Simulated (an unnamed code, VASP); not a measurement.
PbSe: VASP beside the unnamed code

```
Pb Se
1.0
    -2.19852    2.19852    3.13656
     2.19852   -2.19852    3.13656
     2.19852    2.19852   -3.13656
Pb Se
1 1
Direct
  0.51012 0.51012 0.00000
  0.98448 0.98448 0.00000
```

Change from the starting cell: the structure that the rattled cell fell into.

Alike in both runs: task relaxation of cell and atoms; functional PBE; k mesh 10 × 10 × 10; occupations gaussian, width 0.02 eV; no spin polarisation.

|  | VASP | unnamed code |
| --- | --- | --- |
| version | VASP 6.6.1 | unnamed code |
| potentials or method | VASP PAW PBE potentials, release 64 (Pb_d, Se) | scalar-relativistic, plane waves, PAW |
| plane-wave cutoff (eV) | 600 | 420 |
| valence electrons in the cell | 20 | 30 |

```csv
,VASP,unnamed code,unnamed code less VASP
"gap on the k mesh at the Fermi level, each at its own relaxed structure (eV)",0.44,0.43,-0.010
relaxed volume (Å³/atom),30.07,30.05,-0.021
relaxed length of the cell vector where the two differ most in proportion (Å),4.398,4.397,-0.0012
```

VASP's potentials hold 20 valence electrons a cell and the unnamed code's 30, so a difference there can come from the potentials and not from the codes.

Spin-orbit coupling is off throughout.

How long it took:

- unnamed code: 60 s of wall time on 1 thread of an Arm Neoverse V2, started by `dft run input.yaml --threads 1 --pin off --max-ram 2048MiB --backend cpu --events-out ev --progress --plain --runs-dir out`.

Each run was timed once on a shared host, so it is rough. The unnamed code's time covers its whole relaxation, of 6 steps. The unnamed code was a development build. These times show the scale of the cost.
